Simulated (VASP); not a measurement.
# KAuF3 (Pm-3m) in VASP: a series of runs, part 2 of 3

VASP 6.6.1. The steps go on from the part before.

## Step 3: Relaxation of cell and atoms, LDA

This run uses another cell than the first one, of 16.19 Å³/atom.

INCAR reads:

```
SYSTEM = KAuF3
PREC = Accurate ; ENCUT = 600
EDIFF = 1E-7 ; ISMEAR = -1
SIGMA = 0.05 ; LREAL = .FALSE.
LASPH = .TRUE. ; NELM = 120
ALGO = Normal ; ISIF = 3
LWAVE = .FALSE. ; LCHARG = .FALSE.
GGA = CA ; IBRION = 2
NSW = 80 ; EDIFFG = -0.01
GGA_COMPAT = .FALSE. ; NELMIN = 4
```

KPOINTS reads:

```
regular mesh
0
G
  4 4 4
  0 0 0
```

POSCAR reads:

```
KAuF3
1.0
    4.3259871869      0.0000000000      0.0000000000
    0.0000000000      4.3259871869      0.0000000000
    0.0000000000      0.0000000000      4.3259871869
K Au F
1 1 3
Direct
    0.0000000000      0.0000000000      0.0000000000
    0.5000000000      0.5000000000      0.5000000000
    0.5000000000      0.5000000000      0.0000000000
    0.0000000000      0.5000000000      0.5000000000
    0.5000000000      0.0000000000      0.5000000000
```

Potentials or basis: VASP PAW LDA potentials, release 64 (K_sv, Au, F).

Command:

```
$ cat potpaw_LDA.64/K_sv/POTCAR potpaw_LDA.64/Au/POTCAR potpaw_LDA.64/F/POTCAR > POTCAR
$ mpirun -np 1 vasp_std > vasp.out
```

It took 33 s on 1 thread of Intel Xeon 8481C, shared host; peak memory 0.19 GiB.

It converged, with:

```yaml
Free_energy: -20.5253 eV
Relaxed_volume: 16.24 Å³/atom
Relaxed_cell: a = 4.330 Å, b = 4.330 Å, c = 4.330 Å, α = 90.00°, β = 90.00°, γ = 90.00°
Space_group_after_relaxing_to_0.1_Å: Pm-3m (No. 221)
Energy_gained_by_relaxing: 0.0 meV/atom
Ionic_steps: 2
Pressure_after_relaxing: 0.0 GPa
Band_gap_on_the_k_mesh: zero (an odd number of electrons rules out a gap without spin polarisation)
```

Step by step:
| step | energy change (eV) | largest force (eV/Å) | pressure (GPa) | volume (Å³) |
| --- | --- | --- | --- | --- |
| 1 | 0.0000 | 0.0000 | 0.19 | 80.96 |
| 2 | -0.0001 | 0.0000 | -0.03 | 81.18 |

Final structure:
```
CELL_PARAMETERS angstrom
4.32999 0.00000 0.00000
0.00000 4.32999 0.00000
0.00000 0.00000 4.32999
ATOMIC_POSITIONS crystal
K 0.00000 0.00000 0.00000
Au 0.50000 0.50000 0.50000
F 0.50000 0.50000 0.00000
F 0.00000 0.50000 0.50000
F 0.50000 0.00000 0.50000
```

Levels at points of the mesh, in eV from the Fermi level:
```tsv
k point	band 16	band 17	band 18	band 19	band 20	band 21	band 22	band 23	band 24
(0.00, 0.00, 0.00)	-4.24	-3.28	-3.28	-3.28	-2.46	-2.46	0.54	5.99	5.99
(0.50, 0.00, 0.00)	-4.30	-3.26	-2.45	-2.12	-2.12	-1.06	3.61	4.75	6.72
(0.50, 0.50, 0.00)	-3.82	-2.12	-2.12	-1.87	-1.69	1.02	4.78	6.70	6.70
(0.50, 0.50, 0.50)	-3.81	-1.66	-1.66	-1.66	1.02	1.02	5.69	5.69	5.69
```

Caveat: the k points lie up to 0.36 Å⁻¹ apart in the final cell, too coarse for converged energies and pressures of a metal; spin-orbit coupling is left out, which moves the levels of the heavy elements; an odd number of electrons without spin polarisation forces a metal; a magnetic or distorted state may lie lower.

## Step 4: Single point, LDA

This run uses another cell than the first one, of 16.19 Å³/atom.

INCAR reads:

```
PREC = Accurate ; ENCUT = 600
EDIFF = 1E-6 ; ISMEAR = -1
SIGMA = 0.05 ; LREAL = False
LASPH = True ; NELM = 120
ALGO = Normal ; ISIF = 2
LWAVE = False ; LCHARG = False
NBANDS = 28 ; GGA_COMPAT = False
```

KPOINTS reads:

```
regular mesh
0
Gamma
  4 4 4
```

POSCAR is that of step 3.

Potentials or basis: VASP PAW LDA potentials, release 64 (K_sv, Au, F).

Command:

```
$ cat potpaw_LDA.64/K_sv/POTCAR potpaw_LDA.64/Au/POTCAR potpaw_LDA.64/F/POTCAR > POTCAR
$ mpirun -np 1 vasp_std > vasp.out
```

OUTCAR:

```text
PREC = Accurate
   ENCUT = 600
   EDIFF = 1E-6
   ISMEAR = -1
   LREAL = False
   LASPH = True
   NELM = 120
   ISIF = 2

 ion  position               nearest neighbor table
   1  0.000  0.000  0.000-
   2  0.500  0.500  0.500-   3 2.16   4 2.16   5 2.16   3 2.16   5 2.16   4 2.16
   3  0.500  0.500  0.000-   2 2.16   2 2.16
   4  0.000  0.500  0.500-   2 2.16   2 2.16
   5  0.500  0.000  0.500-   2 2.16   2 2.16

  LATTYP: Found a simple cubic cell.
 ALAT       =     4.3259871869

  Lattice vectors:

 A1 = (   4.3259871869,   0.0000000000,   0.0000000000)
 A2 = (   0.0000000000,   4.3259871869,   0.0000000000)
 A3 = (   0.0000000000,   0.0000000000,   4.3259871869)

Analysis of symmetry for initial positions (statically):
=====================================================================
 Subroutine PRICEL returns:
 Original cell was already a primitive cell.

 Routine SETGRP: Setting up the symmetry group for a
 simple cubic supercell.

 Subroutine GETGRP returns: Found 48 space group operations
 (whereof 48 operations were pure point group operations)
 out of a pool of 48 trial point group operations.

The static configuration has the point symmetry O_h .

Analysis of symmetry for dynamics (positions and initial velocities):
=====================================================================
 Subroutine PRICEL returns:
 Original cell was already a primitive cell.

 Routine SETGRP: Setting up the symmetry group for a
 simple cubic supercell.

 Subroutine GETGRP returns: Found 48 space group operations
 (whereof 48 operations were pure point group operations)
 out of a pool of 48 trial point group operations.

The dynamic configuration has the point symmetry O_h .

 Subroutine INISYM returns: Found 48 space group operations
 (whereof 48 operations are pure point group operations),
 and found     1 'primitive' translations

----------------------------------------------------------------------------------------

                                     Primitive cell

  volume of cell :      80.9572

  direct lattice vectors                    reciprocal lattice vectors
     4.325987187  0.000000000  0.000000000     0.231161110  0.000000000  0.000000000
     0.000000000  4.325987187  0.000000000     0.000000000  0.231161110  0.000000000
     0.000000000  0.000000000  4.325987187     0.000000000  0.000000000  0.231161110

  length of vectors
     4.325987187  4.325987187  4.325987187     0.231161110  0.231161110  0.231161110

  position of ions in fractional coordinates (direct lattice)
     0.000000000  0.000000000  0.000000000
     0.500000000  0.500000000  0.500000000
     0.500000000  0.500000000  0.000000000
     0.000000000  0.500000000  0.500000000
     0.500000000  0.000000000  0.500000000

  ion indices of the primitive-cell ions
   primitive index   ion index
                 1           1
                 2           2
                 3           3
                 4           4
                 5           5

----------------------------------------------------------------------------------------

 KPOINTS: regular mesh

Automatic generation of k-mesh.
 Grid dimensions read from file:
 generate k-points for:    4    4    4

 Generating k-lattice:

  Cartesian coordinates                     Fractional coordinates (reciprocal lattice)
     0.057790278  0.000000000  0.000000000     0.250000000  0.000000000  0.000000000
     0.000000000  0.057790278  0.000000000     0.000000000  0.250000000  0.000000000
     0.000000000  0.000000000  0.057790278     0.000000000  0.000000000  0.250000000

  Length of vectors
     0.057790278  0.057790278  0.057790278

  Shift w.r.t. Gamma in fractional coordinates (k-lattice)
     0.000000000  0.000000000  0.000000000

 Subroutine IBZKPT returns following result:
 ===========================================

 Found     10 irreducible k-points:

 Following reciprocal coordinates:
            Coordinates               Weight
  0.000000  0.000000  0.000000      1.000000
  0.250000  0.000000  0.000000      6.000000
  0.500000  0.000000  0.000000      3.000000
  0.250000  0.250000  0.000000     12.000000
  0.500000  0.250000  0.000000     12.000000
  0.500000  0.500000  0.000000      3.000000
  0.250000  0.250000  0.250000      8.000000
  0.500000  0.250000  0.250000     12.000000
  0.500000  0.500000  0.250000      6.000000
  0.500000  0.500000  0.500000      1.000000
   k-points           NKPTS =     10   k-points in BZ     NKDIM =     10   number of bands    NBANDS=     28
   number of dos      NEDOS =    301   number of ions     NIONS =      5
   total plane-waves  NPLWV =  46656
   dimension x,y,z NGX =    36 NGY =   36 NGZ =   36
   dimension x,y,z NGXF=    72 NGYF=   72 NGZF=   72
   ions per type =               1   1   3
   NGX,Y,Z   is equivalent  to a cutoff of  13.83, 13.83, 13.83 a.u.
   NGXF,Y,Z  is equivalent  to a cutoff of  27.67, 27.67, 27.67 a.u.
 SYSTEM =  unknown system
   PREC   = accura    normal or accurate (medium, high low for compatibility)
   ISTART =      0    job   : 0-new  1-cont  2-samecut
   ICHARG =      2    charge: 1-file 2-atom 10-const
   ISPIN  =      1    spin polarized calculation?
   LNONCOLLINEAR =      F non collinear calculations
   LSORBIT =      F    spin-orbit coupling
   LASPH  =      T    aspherical Exc in radial PAW
   ENCUT  =  600.0 eV  44.10 Ry    6.64 a.u.   8.64  8.64  8.64*2*pi/ulx,y,z
   NELM   =    120;   NELMIN=  2; NELMDL= -5     # of ELM steps
   EDIFF  = 0.1E-05   stopping-criterion for ELM
   LREAL  =      F    real-space projection
   EDIFFG = 0.1E-04   stopping-criterion for IOM
   NSW    =      0    number of steps for IOM
   IBRION =     -1    ionic relax: 0-MD 1-quasi-New 2-CG
   NFREE  =      0    steps in history (QN), initial steepest desc. (CG)
   ISIF   =      2    stress and relaxation
   ISYM   =      2    0-nonsym 1-usesym 2-fastsym
   POTIM  = 0.5000    time-step for ionic-motion
   TEBEG  =    0.0;   TEEND  =   0.0 temperature during run
   PSTRESS=    0.0 pullay stress
   NELECT =      41.0000    total number of electrons
   NUPDOWN=      -1.0000    fix difference up-down
   EMIN   =  10.00;   EMAX   =-10.00  energy-range for DOS
   EFERMI =   0.00;   METHOD = LEGACY
   ISMEAR =    -1;   SIGMA  =   0.05  broadening in eV -4-tet -1-fermi 0-gaus
   EFERMI_NEDOS =   21; number of points for ismear=-14 and -15
   IALGO  =     38    algorithm
   IMIX   =      4    mixing-type and parameters
     AMIX     =   0.40;   BMIX     =  1.00
     AMIX_MAG =   1.60;   BMIX_MAG =  1.00
  volume/ion in A,a.u.               =      16.19       109.27
  Fermi-wavevector in a.u.,A,eV,Ry     =   1.304921  2.465943 23.168257  1.702819
  Thomas-Fermi vector in A             =   2.435825
   LORBIT       =      0    0 simple, 1 ext, 2 COOP (PROOUT), +10 PAW based schemes
   GGA     = CA    functional components
   LHFCALC =     F    Hartree Fock is set to
   AEXX    =    0.0000 exact exchange contribution
   IVDW    =     0    specifies the selected vdW correction
   LEPSILON=     F    determine dielectric tensor
   LRPA    =     F    only Hartree local field effects (RPA)
 non-spin polarized calculation
  energy-cutoff  :      600.00
  volume of cell :       80.96
 maximum number of plane-waves:      2730
 NGX is ok and might be reduce to    36

 number of electron      40.9999971 magnetization

 Free energy of the ion-electron system (eV)
  ---------------------------------------------------
  ext. energy  EPLUGINS =         0.00000000
  ---------------------------------------------------
  free energy    TOTEN  =       -20.52516973 eV

  energy without entropy =      -20.51349947  energy(sigma->0) =      -20.51933460

 E-fermi :   1.7441     XC(G=0):  -9.9935

 val. band max:        1.5210334322   @ k =   0.5000   0.5000   0.2500
 cond. band min:       1.7985458542   @ k =   0.5000   0.2500   0.0000
 fundamental gap:      0.2775124220
 Fermi energy:         1.7440580658

 k-point     1 :       0.0000    0.0000    0.0000
  band No.  band energies     occupation
      1     -27.4624      2.00000
      2     -21.4329      2.00000
      3     -21.0846      2.00000
      4     -21.0846      2.00000
      5     -11.1666      2.00000
      6     -11.1666      2.00000
[... 299 lines left out ...]
     27      11.1546      0.00000
     28      11.1546      0.00000

------------------------ aborting loop because EDIFF is reached ----------------------------------------

  FORCE on cell =-STRESS in cart. coord.  units (eV):
  Direction    XX          YY          ZZ          XY          YZ          ZX
  --------------------------------------------------------------------------------------
  -------------------------------------------------------------------------------------
  Total        0.0944152      0.0944152      0.0944152      0.0000000      0.0000000     -0.0000000
  in kB        1.8685156      1.8685156      1.8685156      0.0000000      0.0000000     -0.0000000
  external PRESSURE =       1.8685156 kB  Pullay stress =       0.0000000 kB

 VOLUME and BASIS-vectors are now :
 -----------------------------------------------------------------------------
  energy-cutoff  :      600.00
  volume of cell :       80.96
      direct lattice vectors                 reciprocal lattice vectors
     4.325987187  0.000000000  0.000000000     0.231161110  0.000000000  0.000000000
     0.000000000  4.325987187  0.000000000     0.000000000  0.231161110  0.000000000
     0.000000000  0.000000000  4.325987187     0.000000000  0.000000000  0.231161110

 POSITION                                       TOTAL-FORCE (eV/Angst)
 -----------------------------------------------------------------------------------
      0.00000      0.00000      0.00000         0.000000      0.000000      0.000000
      2.16299      2.16299      2.16299         0.000000      0.000000      0.000000
      2.16299      2.16299      0.00000         0.000000      0.000000      0.000000
      0.00000      2.16299      2.16299         0.000000      0.000000      0.000000
      2.16299      0.00000      2.16299         0.000000      0.000000      0.000000
 -----------------------------------------------------------------------------------
    total drift:                                0.000000      0.000000      0.000000

  FREE ENERGIE OF THE ION-ELECTRON SYSTEM (eV)
  ---------------------------------------------------
  free  energy   TOTEN  =       -20.5251697312 eV

  energy  without entropy=      -20.5134994660  energy(sigma->0) =      -20.51933460
```

stdout:

```text
POSCAR found type information on POSCAR K AuF
 POSCAR found :  3 types and       5 ions
 scaLAPACK will be used
 LDA part: xc-table for (Slater(with rela. corr.)+CA(PZ))
 , standard interpolation
 POSCAR, INCAR and KPOINTS ok, starting setup
 FFT: planning ... GRIDC
 FFT: planning ... GRID_SOFT
 FFT: planning ... GRID
 WAVECAR not read
 entering main loop
```

Wall time 14 s (1 thread of Intel Xeon 8481C, shared host); peak memory 0.19 GiB.

Results:

| Property | Result |
| --- | --- |
| Free energy | -20.5252 eV |
| Pressure | 0.2 GPa |
| Band gap on the k mesh | zero (an odd number of electrons rules out a gap without spin polarisation) |

Caveat: the k points lie up to 0.36 Å⁻¹ apart, too coarse for converged energies and pressures of a metal; spin-orbit coupling is left out, which moves the levels of the heavy elements; an odd number of electrons without spin polarisation forces a metal; a magnetic or distorted state may lie lower.

[end of part 2 of 3]

The gap in the log of VASP goes by the Fermi energy; the results here count the filled bands.